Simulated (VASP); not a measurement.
# WCl2F2 (I4/mmm) in VASP: relaxation of cell and atoms with PBE

Aim: the relaxation of cell and atoms of WCl2F2 with PBE.

All numbers are computed with VASP 6.6.1; they aren't measurements. Logs are shortened: lines on timing, memory, paths and dates and some standing lists are left out, and cuts for length are marked.

## 1. The cell of the first run

Symmetry: I4/mmm, No. 139, tetragonal system. The conventional cell has a = 4.367 Å, b = 4.367 Å, c = 9.938 Å, α = 90.00°, β = 90.00°, γ = 90.00°. W (site symmetry 4/mmm) has 8 F at 3.31 Å and 10 Cl at 3.41 to 3.52 Å and 4 W at 4.37 Å within 4.4 Å. Cl (site symmetry 4mm) has 4 F at 2.42 Å and 1 Cl at 2.90 Å within 3.2 Å. F (site symmetry -4m2) has 4 Cl at 2.42 Å and 4 F at 3.09 Å and 4 W at 3.31 Å within 3.4 Å.

The cell was generated, and may not be a known phase.

## 2. Relaxation of cell and atoms, PBE, collinear spin

The input, INCAR:

```
SYSTEM = WCl2F2
ALGO = Normal
EDIFF = 1E-7
EDIFFG = -0.04
ENCUT = 800
GGA = PE
GGA_COMPAT = .FALSE.
IBRION = 2
ISIF = 3
ISMEAR = 0
ISPIN = 2
KPAR = 8
LASPH = .TRUE.
LCHARG = .FALSE.
LMAXMIX = 4
LORBIT = 11
LREAL = .FALSE.
LWAVE = .FALSE.
MAGMOM = 0.04 0 0 -0.73 -0.73
NELM = 200
NELMIN = 4
NSW = 90
PREC = Accurate
SIGMA = 0.1
```

The input, KPOINTS:

```
k-points
0
G
  6 6 6
  0 0 0
```

The input, POSCAR:

```
WCl2F2
1.0
   -2.1837215100      2.1837215100      4.9690102100
    2.1837215100     -2.1837215100      4.9690102100
    2.1837215100      2.1837215100     -4.9690102100
W Cl F
1 2 2
Direct
    0.0000000000      0.0000000000      0.0000000000
    0.3540000000      0.3540000000      0.0000000000
    0.6460000000      0.6460000000      0.0000000000
    0.7500000000      0.2500000000      0.5000000000
    0.2500000000      0.7500000000      0.5000000000
```

Potentials or basis: VASP PAW PBE potentials, release 64 (W_sv, Cl, F).

Run with:

```bash
$ cat potpaw_PBE.64/W_sv/POTCAR potpaw_PBE.64/Cl/POTCAR potpaw_PBE.64/F/POTCAR > POTCAR
$ mpirun -np 8 vasp_std > vasp.out
```

OUTCAR:

```text
SYSTEM = WCl2F2
   EDIFF = 1E-7
   EDIFFG = -0.04
   ENCUT = 800
   GGA = PE
   IBRION = 2
   ISIF = 3
   ISMEAR = 0
   ISPIN = 2
   LASPH = .TRUE.
   LORBIT = 11
   LREAL = .FALSE.
   NELM = 200
   NELMIN = 4
   NSW = 90
   PREC = Accurate

 ion  position               nearest neighbor table
   1  0.000  0.000  0.000-
   2  0.354  0.354  0.000-
   3  0.646  0.646  0.000-
   4  0.750  0.250  0.500-
   5  0.250  0.750  0.500-

  LATTYP: Found a body centered tetragonal cell.
 ALAT       =     4.3674430200
 C/A-ratio  =     2.2754779798

  Lattice vectors:

 A1 = (  -2.1837215100,   2.1837215100,   4.9690102100)
 A2 = (   2.1837215100,  -2.1837215100,   4.9690102100)
 A3 = (   2.1837215100,   2.1837215100,  -4.9690102100)

Analysis of symmetry for initial positions (statically):
=====================================================================
 Subroutine PRICEL returns:
 Original cell was already a primitive cell.

 Routine SETGRP: Setting up the symmetry group for a
 body centered tetragonal supercell.

 Subroutine GETGRP returns: Found 16 space group operations
 (whereof 16 operations were pure point group operations)
 out of a pool of 16 trial point group operations.

The static configuration has the point symmetry D_4h.

Analysis of symmetry for dynamics (positions and initial velocities):
=====================================================================
 Subroutine PRICEL returns:
 Original cell was already a primitive cell.

 Routine SETGRP: Setting up the symmetry group for a
 body centered tetragonal supercell.

 Subroutine GETGRP returns: Found 16 space group operations
 (whereof 16 operations were pure point group operations)
 out of a pool of 16 trial point group operations.

The dynamic configuration has the point symmetry D_4h.

Analysis of structural, dynamic, and magnetic symmetry:
=====================================================================
 Subroutine PRICEL returns:
 Original cell was already a primitive cell.

 Routine SETGRP: Setting up the symmetry group for a
 body centered tetragonal supercell.

 Subroutine GETGRP returns: Found 16 space group operations
 (whereof 16 operations were pure point group operations)
 out of a pool of 16 trial point group operations.

[... 105 lines left out ...]
   NELM   =    200;   NELMIN=  4; NELMDL= -5     # of ELM steps
   EDIFF  = 0.1E-06   stopping-criterion for ELM
   LREAL  =      F    real-space projection
   EDIFFG = -.4E-01   stopping-criterion for IOM
   NSW    =     90    number of steps for IOM
   IBRION =      2    ionic relax: 0-MD 1-quasi-New 2-CG
   NFREE  =      1    steps in history (QN), initial steepest desc. (CG)
   ISIF   =      3    stress and relaxation
   ISYM   =      2    0-nonsym 1-usesym 2-fastsym
   POTIM  = 0.5000    time-step for ionic-motion
   TEBEG  =    0.0;   TEEND  =   0.0 temperature during run
   PSTRESS=    0.0 pullay stress
   NELECT =      42.0000    total number of electrons
   NUPDOWN=      -1.0000    fix difference up-down
   EMIN   =  10.00;   EMAX   =-10.00  energy-range for DOS
   EFERMI =   0.00;   METHOD = LEGACY
   ISMEAR =     0;   SIGMA  =   0.10  broadening in eV -4-tet -1-fermi 0-gaus
   EFERMI_NEDOS =   21; number of points for ismear=-14 and -15
   IALGO  =     38    algorithm
   IMIX   =      4    mixing-type and parameters
     AMIX     =   0.40;   BMIX     =  1.00
     AMIX_MAG =   1.60;   BMIX_MAG =  1.00
  volume/ion in A,a.u.               =      18.96       127.92
  Fermi-wavevector in a.u.,A,eV,Ry     =   1.248101  2.358569 21.194565  1.557757
  Thomas-Fermi vector in A             =   2.382203
   LORBIT       =     11    0 simple, 1 ext, 2 COOP (PROOUT), +10 PAW based schemes
   GGA     = PE    functional components
   LHFCALC =     F    Hartree Fock is set to
   AEXX    =    0.0000 exact exchange contribution
   IVDW    =     0    specifies the selected vdW correction
   LEPSILON=     F    determine dielectric tensor
   LRPA    =     F    only Hartree local field effects (RPA)
 conjugate gradient relaxation of ions
 spin polarized calculation
 Gauss-broadening in eV      SIGMA  =   0.10
  energy-cutoff  :      800.00
  volume of cell :       94.78
 maximum number of plane-waves:      4899
 NGX is ok and might be reduce to    54

--------------------------------------- Ionic step        1  -------------------------------------------

 number of electron      42.0000002 magnetization      -0.0423685

 number of electron      42.0000002 magnetization       0.0667156

 Free energy of the ion-electron system (eV)
  ---------------------------------------------------
  ext. energy  EPLUGINS =         0.00000000
  ---------------------------------------------------
  free energy    TOTEN  =       -13.19980611 eV

  energy without entropy =      -13.17703064  energy(sigma->0) =      -13.18841838

 E-fermi :   2.4321     XC(G=0):  -9.6862

 val. band max:        2.4230234963   @ k =  -0.1667   0.1667   0.1667
 cond. band min:       2.4405453711   @ k =  -0.1667   0.1667   0.1667
 fundamental gap:      0.0175218748
 Fermi energy:         2.4321478811
[... 2919 lines left out ...]
  FREE ENERGIE OF THE ION-ELECTRON SYSTEM (eV)
  ---------------------------------------------------
  free  energy   TOTEN  =       -14.0509219103 eV

  energy  without entropy=      -14.0303572193  energy(sigma->0) =      -14.04063956

[... ionic steps 4 to 18 ...]

--------------------------------------- Ionic step       19  -------------------------------------------

 number of electron      41.9999995 magnetization      -0.0001565

 number of electron      41.9999995 magnetization       0.0000115
[... 77 lines left out ...]
 number of electron      42.0000007 magnetization      -0.0001577

 number of electron      42.0000007 magnetization       0.0000678

 Free energy of the ion-electron system (eV)
  ---------------------------------------------------
  ext. energy  EPLUGINS =         0.00000000
  ---------------------------------------------------
  free energy    TOTEN  =       -19.42141593 eV

  energy without entropy =      -19.40122886  energy(sigma->0) =      -19.41132240

 E-fermi :   5.9918     XC(G=0): -11.2044

 val. band max:        5.9780127476   @ k =  -0.3333   0.1667  -0.0000
 cond. band min:       6.0480365401   @ k =   0.5000   0.5000   0.5000
 fundamental gap:      0.0700237925
 Fermi energy:         5.9918108625
[... 1430 lines left out ...]
  FREE ENERGIE OF THE ION-ELECTRON SYSTEM (eV)
  ---------------------------------------------------
  free  energy   TOTEN  =       -19.4214159338 eV

  energy  without entropy=      -19.4012288607  energy(sigma->0) =      -19.41132240

 reached required accuracy - stopping structural energy minimisation

 total charge

# of ion       s       p       d       tot
------------------------------------------
    1        2.239   6.176   3.359  11.774
    2        1.634   3.356   0.000   4.991
    3        1.634   3.356   0.000   4.991
    4        1.767   4.140   0.000   5.908
    5        1.767   4.140   0.000   5.908
--------------------------------------------------
tot          9.042  21.170   3.359  33.570

 magnetization (x)

# of ion       s       p       d       tot
------------------------------------------
    1        0.000   0.000   0.000   0.000
    2        0.000   0.000   0.000   0.000
    3        0.000   0.000   0.000   0.000
    4        0.000   0.000   0.000   0.000
    5        0.000   0.000   0.000   0.000
--------------------------------------------------
tot          0.000   0.000   0.000   0.000
```

CONTCAR:

```text
WCl2F2
   1.00000000000000
    -1.5201012045158131    1.5201012045158131    7.4184674952764889
     1.5201012045158131   -1.5201012045158131    7.4184674952764889
     1.5201012045158131    1.5201012045158131   -7.4184674952764889
  W               Cl              F
     1     2     2
Direct
     0.0000000000000000    0.0000000000000000    0.0000000000000000
     0.4002173320866666    0.4002173320866666    0.0000000000000000
     0.5997826679133335    0.5997826679133335    0.0000000000000000
     0.7500000000000000    0.2500000000000000    0.5000000000000000
     0.2500000000000000    0.7500000000000000    0.5000000000000000

  0.00000000E+00  0.00000000E+00  0.00000000E+00
  0.00000000E+00  0.00000000E+00  0.00000000E+00
  0.00000000E+00  0.00000000E+00  0.00000000E+00
  0.00000000E+00  0.00000000E+00  0.00000000E+00
  0.00000000E+00  0.00000000E+00  0.00000000E+00
```

Run time: 43 min. Hardware: 8 MPI ranks of Intel Xeon Platinum 8375C at 2.90GHz (Ice Lake), shared host; peak memory 0.78 GiB.

What came out:

```
Free energy                                           : -19.4214 eV
Relaxed volume                                        : 13.71 Å³/atom
Relaxed cell                                          : a = 7.724 Å, b = 7.724 Å, c = 7.724 Å, α = 157.30°, β = 157.30°, γ = 32.32°
Space group after relaxing (to 0.1 Å)                 : I4/mmm (No. 139)
Energy gained by relaxing                             : 1244.3 meV/atom
Ionic steps                                           : 21
Pressure after relaxing                               : -0.2 GPa
Largest force after relaxing                          : 0.030 eV/Å
Band gap on the k mesh                                : zero (filled and empty bands overlap)
Net moment                                            : 0.00 μB per cell
Valence electrons inside the program's atomic spheres : W 11.77; Cl 4.99; F 5.91
```

Forces in eV/Å, atoms in the order of the input:
```
W    0.000  0.000  0.000
Cl   0.000  0.000  0.030
Cl   0.000  0.000 -0.030
F    0.000  0.000  0.000
F    0.000  0.000  0.000
```

The path:
```tsv
step	energy change (eV)	largest force (eV/Å)	pressure (GPa)	volume (Å³)
1	0.0000	1.5163	-6.45	94.78
2	-0.5666	1.5672	-3.07	84.69
3	-0.8511	1.2977	4.69	74.42
4	-1.2138	0.7618	6.50	72.09
5	-2.2448	2.4920	16.41	64.88
6	-2.2830	1.2256	13.07	66.87
7	-2.6518	2.0694	10.42	67.32
8	-3.1666	4.5130	4.91	68.13
9	-3.2046	5.2505	6.03	68.23
10	-4.2878	3.7327	1.69	70.03
11	-5.8710	1.2044	-9.97	73.85
12	-5.8732	0.8660	-9.36	73.56
13	-6.0601	1.2283	-6.12	70.82
14	-6.0707	1.3028	-5.20	70.19
15	-6.1750	0.7725	-1.56	68.27
16	-6.1965	0.3299	1.36	66.95
17	-6.2057	0.2258	0.93	67.33
18	-6.2161	0.0196	0.03	68.23
19	-6.2164	0.0620	-0.14	68.39
20	-6.2210	0.0003	-0.20	68.51
21	-6.2216	0.0299	-0.23	68.57
```

Final structure:
```xyz
5
Lattice="-1.5201 1.5201 7.4185 1.5201 -1.5201 7.4185 1.5201 1.5201 -7.4185" Properties=species:S:1:pos:R:3 pbc="T T T"
W     0.0000    0.0000    0.0000
Cl    0.0000    0.0000    5.9380
Cl    0.0000    0.0000    8.8989
F     0.0000    1.5201    3.7092
F     1.5201    0.0000    3.7092
```

Caveat: the volume moved by over 15 % at a fixed basis, so the end points are rough; spin-orbit coupling is left out, which moves the levels of the heavy elements.

The gap in the log of VASP goes by the Fermi energy; the results here count the filled bands.